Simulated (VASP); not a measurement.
# HfN (Fm-3m) in VASP: further runs

Runs on HfN. Level: PBE. Tasks: vibrations by perturbation theory, elastic constants.

Program: VASP 6.6.1. These are calculated values, not measurements. Logs are shortened: lines on timing, memory, paths and dates and some standing lists are left out, and cuts for length are marked.

## 1. The cell of the first run

It takes space group Fm-3m (No. 225, cubic). Conventional cell: a = 4.579 Å, b = 4.579 Å, c = 4.579 Å, α = 90.00°, β = 90.00°, γ = 90.00°. Hf (site symmetry m-3m) has 6 N at 2.29 Å within 3.0 Å. Within 3.0 Å of N (site symmetry m-3m) lie 6 Hf at 2.29 Å.

## 2. Vibrations by perturbation theory, PBE (12.00 Å³/atom)

Contents of INCAR:

```
PREC = Accurate
ENCUT = 520
EDIFF = 1E-8
ISMEAR = -1
SIGMA = 0.15
LREAL = False
LASPH = True
NELM = 100
ALGO = Normal
ISIF = 2
LWAVE = False
LCHARG = False
GGA = PE
NBANDS = 14
IBRION = 8
NSW = 1
```

Contents of KPOINTS:

```
regular mesh
0
Gamma
  16 16 16
```

Contents of POSCAR:

```
HfN
1.0
    0.0000000000      2.2894226648      2.2894226648
    2.2894226648      0.0000000000      2.2894226648
    2.2894226648      2.2894226648      0.0000000000
Hf N
1 1
Direct
    0.0000000000      0.0000000000      0.0000000000
    0.5000000000      0.5000000000      0.5000000000
```

Potentials or basis: VASP PAW PBE potentials, release 64 (Hf_pv, N).

On the command line:

```bash
> cat potpaw_PBE.64/Hf_pv/POTCAR potpaw_PBE.64/N/POTCAR > POTCAR
> mpirun -np 1 vasp_std > vasp.out
```

OUTCAR:

```text
PREC = Accurate
   ENCUT = 520
   EDIFF = 1E-8
   ISMEAR = -1
   LREAL = False
   LASPH = True
   NELM = 100
   ISIF = 2
   GGA = PE
   IBRION = 8
   NSW = 1

 ion  position               nearest neighbor table
   1  0.000  0.000  0.000-   2 2.29   2 2.29   2 2.29   2 2.29   2 2.29   2 2.29
   2  0.500  0.500  0.500-   1 2.29   1 2.29   1 2.29   1 2.29   1 2.29   1 2.29

  LATTYP: Found a face centered cubic cell.
 ALAT       =     4.5788453296

  Lattice vectors:

 A1 = (   0.0000000000,   2.2894226648,   2.2894226648)
 A2 = (   2.2894226648,   0.0000000000,   2.2894226648)
 A3 = (   2.2894226648,   2.2894226648,   0.0000000000)

Analysis of symmetry for initial positions (statically):
=====================================================================
 Subroutine PRICEL returns:
 Original cell was already a primitive cell.

 Routine SETGRP: Setting up the symmetry group for a
 face centered cubic supercell.

 Subroutine GETGRP returns: Found 48 space group operations
 (whereof 48 operations were pure point group operations)
 out of a pool of 48 trial point group operations.

The static configuration has the point symmetry O_h .

Analysis of symmetry for dynamics (positions and initial velocities):
=====================================================================
 Subroutine PRICEL returns:
 Original cell was already a primitive cell.

 Routine SETGRP: Setting up the symmetry group for a
 face centered cubic supercell.

 Subroutine GETGRP returns: Found 48 space group operations
 (whereof 48 operations were pure point group operations)
 out of a pool of 48 trial point group operations.

The dynamic configuration has the point symmetry O_h .

 Subroutine INISYM returns: Found 48 space group operations
 (whereof 48 operations are pure point group operations),
 and found     1 'primitive' translations

----------------------------------------------------------------------------------------

[... 566 lines left out ...]
  external PRESSURE =     -72.4908077 kB  Pullay stress =       0.0000000 kB

 VOLUME and BASIS-vectors are now :
 -----------------------------------------------------------------------------
  energy-cutoff  :      520.00
  volume of cell :       24.00
      direct lattice vectors                 reciprocal lattice vectors
     0.000000000  2.289422665  2.289422665    -0.218395671  0.218395671  0.218395671
     2.289422665  0.000000000  2.289422665     0.218395671 -0.218395671  0.218395671
     2.289422665  2.289422665  0.000000000     0.218395671  0.218395671 -0.218395671

 POSITION                                       TOTAL-FORCE (eV/Angst)
 -----------------------------------------------------------------------------------
      0.00000      0.00000      0.00000         0.000000      0.000000      0.000000
      2.28942      2.28942      2.28942        -0.000000     -0.000000     -0.000000
 -----------------------------------------------------------------------------------
    total drift:                                0.000000     -0.000000     -0.000000

  FREE ENERGIE OF THE ION-ELECTRON SYSTEM (eV)
  ---------------------------------------------------
  free  energy   TOTEN  =       -21.7651024891 eV

  energy  without entropy=      -21.7194433123  energy(sigma->0) =      -21.74227290

[... ionic steps 2 to 3 ...]

--------------------------------------- Ionic step        4  -------------------------------------------

------------------------ aborting loop because EDIFF is reached ----------------------------------------

[... ionic steps 5 to 6 ...]

--------------------------------------- Ionic step        7  -------------------------------------------

 Free energy of the ion-electron system (eV)
  ---------------------------------------------------
  ---------------------------------------------------
  free energy    TOTEN  =        -0.23317800 eV

  energy without entropy =       -0.23317800

------------------------ aborting loop because EDIFF is reached ----------------------------------------

 INTERNAL STRAIN TENSOR  FOR ION    2  DIRECTION 1   (eV/Angst):
 -----------------------------------------------------------------------------
    -0.01729  0.00000 -0.00000
     0.00000  0.00734  0.00000
     0.00000  0.00000  0.00734

 INTERNAL STRAIN TENSOR FOR ION    2 for displacements in x,y,z  (eV/Angst):
          X           Y           Z          XY          YZ          ZX
  --------------------------------------------------------------------------------
  x     0.00000     0.00000     0.00000     0.00000     0.00000     0.00000
  y     0.00000     0.00000     0.00000     0.00000     0.00000     0.00000
  z     0.00000     0.00000     0.00000     0.00000     0.00000     0.00000

 SECOND DERIVATIVES (NOT SYMMETRIZED)
 ------------------------------------
               1X          1Y          1Z          2X          2Y          2Z
  1X   -10.005069    0.000000    0.000000   10.005069    0.000000    0.000000
  1Y     0.000000  -10.005069    0.000000    0.000000   10.005069    0.000000
  1Z     0.000000    0.000000  -10.005069    0.000000    0.000000   10.005069
  2X     9.992501    0.000000    0.000000   -9.992501    0.000000    0.000000
  2Y     0.000000    9.992501    0.000000    0.000000   -9.992501    0.000000
  2Z     0.000000    0.000000    9.992501    0.000000    0.000000   -9.992501

 Eigenvectors and eigenvalues of the dynamical matrix
 ----------------------------------------------------

   1 f  =   13.715967 THz    86.179962 2PiTHz  457.515410 cm-1    56.724656 meV
             X         Y         Z           dx          dy          dz
      0.000000  0.000000  0.000000     0.000000   -0.269853   -0.000000
      2.289423  2.289423  2.289423     0.000000    0.962901   -0.000000
[... 21 lines left out ...]
   6 f/i=    0.002240 THz     0.014074 2PiTHz    0.074716 cm-1     0.009264 meV
             X         Y         Z           dx          dy          dz
      0.000000  0.000000  0.000000    -0.696107    0.603471    0.280068
      2.289423  2.289423  2.289423    -0.195084    0.169123    0.078489

--------------------------------------------------------------------------------------------------------

 ELASTIC MODULI CONTR FROM IONIC RELAXATION (kBar)
 Direction    XX          YY          ZZ          XY          YZ          ZX
 --------------------------------------------------------------------------------
 XX           0.0000      0.0000      0.0000      0.0000      0.0000      0.0000
 YY           0.0000      0.0000      0.0000      0.0000      0.0000      0.0000
 ZZ           0.0000      0.0000      0.0000      0.0000      0.0000      0.0000
 XY           0.0000      0.0000      0.0000      0.0000      0.0000      0.0000
 YZ           0.0000      0.0000      0.0000      0.0000      0.0000      0.0000
 ZX           0.0000      0.0000      0.0000      0.0000      0.0000      0.0000
 --------------------------------------------------------------------------------
```

stdout:

```text
POSCAR found type information on POSCAR HfN
 POSCAR found :  2 types and       2 ions
 scaLAPACK will be used
 LDA part: xc-table for (Slater+PW92), standard interpolation
 POSCAR, INCAR and KPOINTS ok, starting setup
 FFT: planning ... GRIDC
 FFT: planning ... GRID_SOFT
 FFT: planning ... GRID
 WAVECAR not read
 entering main loop
 Linear response reoptimize wavefunctions to high precision
 Linear response DOF=           2
 Linear response progress:
 first order change of Fermi-energy   0.17045E-03
 force on displaced ion       1 direction 1 : -10.005   0.000   0.000
 Linear response progress:
 first order change of Fermi-energy   0.73051E-04
 force on displaced ion       2 direction 1 :  -9.993   0.000   0.000
 Linear response finished
```

It took 2 min on 1 thread of Intel Xeon 6975P-C (Granite Rapids), shared host; peak memory 0.4 GiB.

What came out:

```yaml
Highest_phonon_frequency_at_Γ: 458 cm⁻¹
```

Phonon frequencies in cm⁻¹ (negative: imaginary):
```
              q point        frequencies
(0.000, 0.000, 0.000)  0 0 0 458 458 458
```

Caveat: the cell stands under pressure or tension, which shifts response properties; spin-orbit coupling is left out, which moves the levels of the heavy elements.

## 3. Elastic constants, PBE

This run uses another cell than the first one, of 11.32 Å³/atom.

Contents of INCAR:

```
SYSTEM = HfN
PREC = Accurate ; ENCUT = 600
EDIFF = 1E-8 ; ISMEAR = -1
SIGMA = 0.15 ; LREAL = .FALSE.
LASPH = .TRUE. ; NELM = 100
ALGO = Normal ; ISIF = 3
LWAVE = .FALSE. ; LCHARG = .FALSE.
GGA = PE ; NBANDS = 14
IBRION = 6 ; NFREE = 2
POTIM = 0.015 ; NSW = 1
```

Contents of KPOINTS:

```
Automatic mesh
0
G
  16 16 16
  0 0 0
```

Contents of POSCAR:

```
HfN
1.0
    0.0000000000      2.2452822811      2.2452822811
    2.2452822811      0.0000000000      2.2452822811
    2.2452822811      2.2452822811      0.0000000000
Hf N
1 1
Direct
    0.0000000000      0.0000000000      0.0000000000
    0.5000000000      0.5000000000      0.5000000000
```

Potentials or basis: VASP PAW PBE potentials, release 64 (Hf_pv, N).

On the command line:

```bash
> cat potpaw_PBE.64/Hf_pv/POTCAR potpaw_PBE.64/N/POTCAR > POTCAR
> mpirun -np 1 vasp_std > vasp.out
```

OUTCAR:

```text
SYSTEM = HfN
   PREC = Accurate
   ENCUT = 600
   EDIFF = 1E-8
   ISMEAR = -1
   LREAL = .FALSE.
   LASPH = .TRUE.
   NELM = 100
   ISIF = 3
   GGA = PE
   IBRION = 6
   NFREE = 2
   POTIM = 0.015
   NSW = 1

 ion  position               nearest neighbor table
   1  0.000  0.000  0.000-   2 2.25   2 2.25   2 2.25   2 2.25   2 2.25   2 2.25
   2  0.500  0.500  0.500-   1 2.25   1 2.25   1 2.25   1 2.25   1 2.25   1 2.25

[... 857 lines left out ...]
      0.000000  0.000000  0.000000     0.269689    0.000000    0.000000
      2.245282  2.245282  2.245282    -0.962948    0.000000    0.000000
[... 21 lines left out ...]
   6 f/i=    0.000116 THz     0.000727 2PiTHz    0.003860 cm-1     0.000479 meV
             X         Y         Z           dx          dy          dz
      0.000000  0.000000  0.000000     0.210814    0.903221    0.258876
      2.245282  2.245282  2.245282     0.059042    0.252961    0.072502

--------------------------------------------------------------------------------------------------------

 ELASTIC MODULI CONTR FROM IONIC RELAXATION (kBar)
 Direction    XX          YY          ZZ          XY          YZ          ZX
 --------------------------------------------------------------------------------
 XX           0.0000      0.0000      0.0000      0.0000      0.0000      0.0000
 YY           0.0000      0.0000      0.0000      0.0000      0.0000      0.0000
 ZZ           0.0000      0.0000      0.0000      0.0000      0.0000      0.0000
 XY           0.0000      0.0000      0.0000      0.0000      0.0000      0.0000
 YZ           0.0000      0.0000      0.0000      0.0000      0.0000      0.0000
 ZX           0.0000      0.0000      0.0000      0.0000      0.0000      0.0000
 --------------------------------------------------------------------------------

 TOTAL ELASTIC MODULI (kBar)
 Direction    XX          YY          ZZ          XY          YZ          ZX
 --------------------------------------------------------------------------------
 XX        6655.4992   1139.0927   1139.0927      0.0000     -0.0000      0.0000
 YY        1139.0927   6655.4992   1139.0927     -0.0000      0.0000      0.0000
 ZZ        1139.0927   1139.0927   6655.4992     -0.0000     -0.0000     -0.0000
 XY           0.0000     -0.0000     -0.0000   1266.5914      0.0000     -0.0000
 YZ          -0.0000      0.0000     -0.0000      0.0000   1266.5914      0.0000
 ZX           0.0000      0.0000     -0.0000     -0.0000      0.0000   1266.5914
 --------------------------------------------------------------------------------
```

OSZICAR:

```text
N       E                     dE             d eps       ncg     rms          rms(c)
DAV:   1     0.447494376542E+02    0.44749E+02   -0.85539E+03  4060   0.114E+03
DAV:   2    -0.224694553559E+02   -0.67219E+02   -0.62720E+02  5246   0.262E+02
DAV:   3    -0.247562688068E+02   -0.22868E+01   -0.22715E+01  4930   0.404E+01
DAV:   4    -0.247659671460E+02   -0.96983E-02   -0.96966E-02  4684   0.285E+00
[... 197 lines left out ...]
DAV:   4    -0.217626657191E+02   -0.11306E-04   -0.20304E-04 11998   0.105E-01    0.401E-02
DAV:   5    -0.217626636105E+02    0.21086E-05   -0.56024E-06 11428   0.216E-02    0.104E-02
DAV:   6    -0.217626633117E+02    0.29889E-06   -0.98986E-07 11752   0.855E-03    0.382E-03
DAV:   7    -0.217626633065E+02    0.51148E-08   -0.11303E-07 11560   0.286E-03    0.861E-04
DAV:   8    -0.217626633052E+02    0.12915E-08   -0.19070E-09  5912   0.445E-04
  17 F= -.21762663E+02 E0= -.21741404E+02  d E =-.425192E-01
```

Wall time 25 min (1 thread of Intel Xeon 6975P-C (Granite Rapids), shared host); peak memory 0.8 GiB.

What came out:

| Property | Result |
| --- | --- |
| Elastic constants C11, C12, C44 | 674, 122, 127 GPa |
| Voigt bulk modulus | 306 GPa |
| Highest phonon frequency at Γ | 515 cm⁻¹ |

Phonon frequencies in cm⁻¹ (negative: imaginary):
| q point | frequencies |
| --- | --- |
| (0.000, 0.000, 0.000) | 0 0 0 515 515 515 |

Elastic tensor in Voigt notation (GPa, in the Cartesian axes of the cell as first typed):
```
674 122 122   0   0   0
122 674 122   0   0   0
122 122 674   0   0   0
  0   0   0 127   0   0
  0   0   0   0 127   0
  0   0   0   0   0 127
```

Clamped-ion elastic tensor (GPa):
```
674 122 122   0   0   0
122 674 122   0   0   0
122 122 674   0   0   0
  0   0   0 127   0   0
  0   0   0   0 127   0
  0   0   0   0   0 127
```

Pressure term: the cell is under a pressure of 8.5 GPa, the mean of the first three numbers on OUTCAR's first "in kB" line. By the convention of its IBRION = 6 tables, VASP leaves the pressure out of the nine constants of the upper-left block (C11, C12, …, C33). The slopes of stress against strain, which give the moduli and decide stability, include it. So 8.5 GPa was added to those nine, and the others, such as C44, are unchanged. That makes C11 674 GPa in place of 666, and the Voigt bulk modulus 306 GPa in place of 298. The table in the OUTCAR excerpt is as VASP printed it.

Caveat: the cell is under stress, which shifts elastic constants; spin-orbit coupling is left out, which moves the levels of the heavy elements.

## 4. Vibrations by perturbation theory, PBE

This run uses another cell than the first one, of 11.59 Å³/atom.

Contents of INCAR:

```
PREC     = Accurate       # precision mode
ENCUT    = 520            # plane-wave cutoff, eV
EDIFF    = 1E-8           # SCF threshold, eV
ISMEAR   = -1             # smearing method
SIGMA    = 0.15           # smearing width, eV
LREAL    = False          # projectors in reciprocal space
LASPH    = True           # aspherical terms in the spheres
NELM     = 60             # most SCF steps
ALGO     = Normal         # electronic algorithm
ISIF     = 2              # what is computed and relaxed
LWAVE    = False          # write WAVECAR
LCHARG   = False          # write CHGCAR
GGA      = PE             # functional
NBANDS   = 14             # bands
IBRION   = 8              # ionic algorithm
NSW      = 1              # ionic steps
```

Contents of KPOINTS:

```
regular mesh
0
Gamma
  16 16 16
```

Contents of POSCAR:

```
HfN
1.0
    0.0000000000      2.2631927098      2.2631927098
    2.2631927098      0.0000000000      2.2631927098
    2.2631927098      2.2631927098      0.0000000000
Hf N
1 1
Direct
    0.0000000000      0.0000000000      0.0000000000
    0.5000000000      0.5000000000      0.5000000000
```

Potentials or basis: VASP PAW PBE potentials, release 64 (Hf_pv, N).

On the command line:

```bash
> cat potpaw_PBE.64/Hf_pv/POTCAR potpaw_PBE.64/N/POTCAR > POTCAR
> mpirun -np 1 vasp_std > vasp.out
```

OUTCAR:

```text
PREC = Accurate
   ENCUT = 520
   EDIFF = 1E-8
   ISMEAR = -1
   LREAL = False
   LASPH = True
   NELM = 60
   ISIF = 2
   GGA = PE
   IBRION = 8
   NSW = 1

 ion  position               nearest neighbor table
   1  0.000  0.000  0.000-   2 2.26   2 2.26   2 2.26   2 2.26   2 2.26   2 2.26
   2  0.500  0.500  0.500-   1 2.26   1 2.26   1 2.26   1 2.26   1 2.26   1 2.26

  LATTYP: Found a face centered cubic cell.
 ALAT       =     4.5263854196

  Lattice vectors:

[... 662 lines left out ...]
               1X          1Y          1Z          2X          2Y          2Z
  1X   -11.544959    0.000000    0.000000   11.544959    0.000000    0.000000
  1Y     0.000000  -11.544959    0.000000    0.000000   11.544959    0.000000
  1Z     0.000000    0.000000  -11.544959    0.000000    0.000000   11.544959
  2X    11.544930    0.000000    0.000000  -11.544930    0.000000    0.000000
  2Y     0.000000   11.544930    0.000000    0.000000  -11.544930    0.000000
  2Z     0.000000    0.000000   11.544930    0.000000    0.000000  -11.544930

 Eigenvectors and eigenvalues of the dynamical matrix
 ----------------------------------------------------

   1 f  =   14.742297 THz    92.628583 2PiTHz  491.750091 cm-1    60.969213 meV
             X         Y         Z           dx          dy          dz
      0.000000  0.000000  0.000000     0.000000    0.269696    0.000000
      2.263193  2.263193  2.263193     0.000000   -0.962945    0.000000
[... 21 lines left out ...]
   6 f/i=    0.000005 THz     0.000030 2PiTHz    0.000160 cm-1     0.000020 meV
             X         Y         Z           dx          dy          dz
      0.000000  0.000000  0.000000     0.000000    0.000000    0.962945
      2.263193  2.263193  2.263193     0.000000    0.000000    0.269696

--------------------------------------------------------------------------------------------------------

 ELASTIC MODULI CONTR FROM IONIC RELAXATION (kBar)
 Direction    XX          YY          ZZ          XY          YZ          ZX
 --------------------------------------------------------------------------------
 XX           0.0000      0.0000      0.0000      0.0000      0.0000      0.0000
 YY           0.0000      0.0000      0.0000      0.0000      0.0000      0.0000
 ZZ           0.0000      0.0000      0.0000      0.0000      0.0000      0.0000
 XY           0.0000      0.0000      0.0000      0.0000      0.0000      0.0000
 YZ           0.0000      0.0000      0.0000      0.0000      0.0000      0.0000
 ZX           0.0000      0.0000      0.0000      0.0000      0.0000      0.0000
 --------------------------------------------------------------------------------
```

Run time: 3.4 min. Hardware: 1 thread of AMD EPYC 9R45 (Zen 5), shared host; peak memory 0.35 GiB.

Results:

| Quantity | Value |
| --- | --- |
| Highest phonon frequency at Γ | 492 cm⁻¹ |

Phonon frequencies in cm⁻¹ (negative: imaginary):
```
              q point        frequencies
(0.000, 0.000, 0.000)  0 0 0 492 492 492
```

Caveat: the cell stands under pressure or tension, which shifts response properties; spin-orbit coupling is left out, which moves the levels of the heavy elements.
